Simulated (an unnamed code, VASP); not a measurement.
One calculation of GaN, two programs

INCAR

```
PREC     = Accurate       # precision mode
ENCUT    = 520            # plane-wave cutoff, eV
EDIFF    = 1E-6           # SCF threshold, eV
ISMEAR   = 0              # smearing method
SIGMA    = 0.04           # smearing width, eV
LREAL    = F              # projectors in reciprocal space
LASPH    = T              # aspherical terms in the spheres
NELM     = 120            # most SCF steps
ALGO     = Normal         # electronic algorithm
ISIF     = 2              # what is computed and relaxed
LWAVE    = F              # write WAVECAR
LCHARG   = T              # write CHGCAR
LDIPOL   = T            
IDIPOL   = 3            
DIPOL    = 0.5 0.5 0.301
GGA      = PE             # functional
LELF     = T              # ELF
LVHAR    = T            
LVACPOTAV= T            
NBANDS   = 16             # bands
GGA_COMPAT= F            
NELMDL   = -8
```

The input KPOINTS:

```
regular mesh
0
Gamma
  12 12 1
```

POSCAR

```
GaN
1.0
    3.2431351871      0.0000000000      0.0000000000
   -1.6215675935      2.8086374599      0.0000000000
    0.0000000000      0.0000000000     23.1800000000
Ga N
1 1
Direct
    0.3333333333      0.6666666667      0.3014421249
    0.6666666667      0.3333333333      0.3014269983
```

Input for the unnamed code:

```yaml
crystal:
  lattice:
    - [3.2431351871, 0.0, 0.0]
    - [-1.6215675935, 2.8086374599, 0.0]
    - [0.0, 0.0, 23.18]
  atoms:
    - { symbol: Ga, position: [0.3333333333, 0.6666666667, 0.3014421249] }
    - { symbol: "N", position: [0.6666666667, 0.3333333333, 0.3014269983] }
basis:
  ecutwfc: 420
kpoints:
  mp_grid: { grid: [12, 12, 1] }
hamiltonian:
  xc: pbe
  pseudopotentials: { kind: paw, paw: { folder: soft_1 } }
scf:
  occupations: { method: gaussian, width: 0.04 }
  n_extra_bands: 6
  max_iter: 160
output:
  forces: true
  eigenvalues: true
  write_density: true
  write_potential: true
  elf: true
  volumetric_format: npy
efield:
  axis: 3
  dipole_correction: true
```

Alike in both runs: task single point; functional PBE; k mesh 12 × 12 × 1; occupations gaussian, width 0.04 eV; no spin polarisation.

```csv
,VASP,unnamed code
version,VASP 6.6.1,unnamed code
potentials or method,"VASP PAW PBE potentials, release 64 (Ga_d, N)","scalar-relativistic, plane waves, PAW"
plane-wave cutoff (eV),520,420
valence electrons in the cell,18,18
```

The unnamed code gave:

| Item | Value |
| --- | --- |
| gap on the k mesh at the Fermi level (eV) | 1.98 |
| least direct gap on the mesh (eV) | 2.35 |

Question: What did VASP give for the same quantities?

Answer: gap on the k mesh at the Fermi level (eV): 1.98; least direct gap on the mesh (eV): 2.36.

With one functional, cell and mesh, what is left measures potentials, basis and numerics. The unnamed code's warnings: xc potential rough in thin density.

Cost of the runs:

- unnamed code: 2.7 s of wall time on 2 threads of an Intel Xeon 6975P-C (Granite Rapids), started by `dft run input.yaml --threads 2 --pin off --max-ram 5120MiB --backend cpu --events-out ev --progress --plain --runs-dir out`.

Each run was timed once on a host shared with other jobs, which can slow it. A time includes anything else that the run computed. The unnamed code was a development build. These times show the scale of the cost.
